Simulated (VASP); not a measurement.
Crystal: Tm2I3.

```
Tm I
1.0
     4.51607    0.00000    0.00000
     0.00000    4.51607    0.00000
     0.00000    0.00000   14.02698
Tm I
2 3
Direct
  0.00000 0.00000 0.00000
  0.50000 0.50000 0.00000
  0.50000 0.50000 0.80112
  0.50000 0.50000 0.19888
  0.50000 0.50000 0.50000
```

Base run:

* Program: VASP 6.6.1
* Functional: PBEsol
* Potentials or basis: VASP PAW PBE potentials, release 64 (Tm_3, I), 4f in core
* Cutoff: 500 eV
* k mesh: 8 × 8 × 4
* Occupations: tetrahedron
* Spin: no spin polarisation

Its results: band gap on the k mesh zero (an odd number of electrons rules out a gap without spin polarisation); pressure -0.8 GPa; largest force 0.198 eV/Å.

The run is repeated on the same cell with these changes: functional from PBEsol to PBE; occupations from tetrahedron to gaussian, width 0.1 eV. What comes out?

Band gap on the k mesh zero (an odd number of electrons rules out a gap without spin polarisation); pressure 0.1 GPa; largest force 0.046 eV/Å.

Caveats: spin-orbit coupling is left out, which moves the levels of the heavy elements; this functional lacks dispersion, which binds the layers, so the pressure and a relaxed spacing across them are unreliable; the 4f electrons are frozen in the core, so they carry no moment and show no levels; an odd number of electrons without spin polarisation forces a metal; a magnetic or distorted state may lie lower; the run has no spin polarisation; the PAW data sets were made with another functional, which shifts forces and pressure a little (at least some runs).

Wall-clock times with 5 atoms in the input: PBEsol single point, 5.9 min; PBE single point, 6.3 min. They ran on one MPI rank of Intel Xeon 6975P-C (Granite Rapids). Launch command: `mpirun -np 1 vasp_std > vasp.out`. This isn't a like-for-like benchmark. The hosts were shared with other jobs, which can slow a run.
